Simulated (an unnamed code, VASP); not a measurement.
**One calculation of VO2, two programs**

```xyz
6
Lattice="2.8023 0.0000 0.0000 0.0000 4.5361 0.0000 0.0000 0.0000 4.5361" Properties=species:S:1:pos:R:3 pbc="T T T"
V     0.0000    0.0000    0.0000
V     1.4011    2.2681    2.2681
O     0.0000    1.3560    1.3560
O     1.4011    3.6241    0.9121
O     0.0000    3.1802    3.1802
O     1.4011    0.9121    3.6241
```

Alike in both runs: task single point; functional PBEsol; k mesh 12 × 8 × 8; occupations gaussian, width 0.1 eV; collinear spin.

|  | VASP | unnamed code |
| --- | --- | --- |
| version | VASP 6.6.1 | unnamed code |
| potentials or method | VASP PAW PBE potentials, release 64 (V_sv, O) | scalar-relativistic, plane waves, PAW |
| plane-wave cutoff (eV) | 600 | 420 |
| valence electrons in the cell | 50 | 50 |

```csv
,VASP,unnamed code,unnamed code less VASP
gap on the k mesh at the Fermi level (eV),none,none,-
pressure (GPa),0.3,0.0,-0.34
"traceless stress, the component that is largest in VASP (GPa)",0.23,0.00,-0.236
rms of the force components (eV/Å),0.012,0.000,-0.0116
net moment per atom (μB),0.33,0.33,0.000
size of the moment on the site where the two differ most (μB),1.01,0.79,-0.218
```

VASP's potentials were made for PBE, not for PBEsol. Site moments also hang on the region over which each program counts them. Atom by atom the forces differ by 0.012 eV/Å (rms over components). A gap of «none» marks a metal or a gap that the smearing closes.

Time and hardware:

- unnamed code: 15 s of wall time on 2 threads of an Arm Neoverse V2, started by `dft run input.yaml --threads 2 --pin off --max-ram 5120MiB --backend cpu --events-out ev --progress --plain --runs-dir out`.

Each run was timed once on a shared host, so it is rough. A run may also have computed things that aren't shown. The unnamed code was a development build.
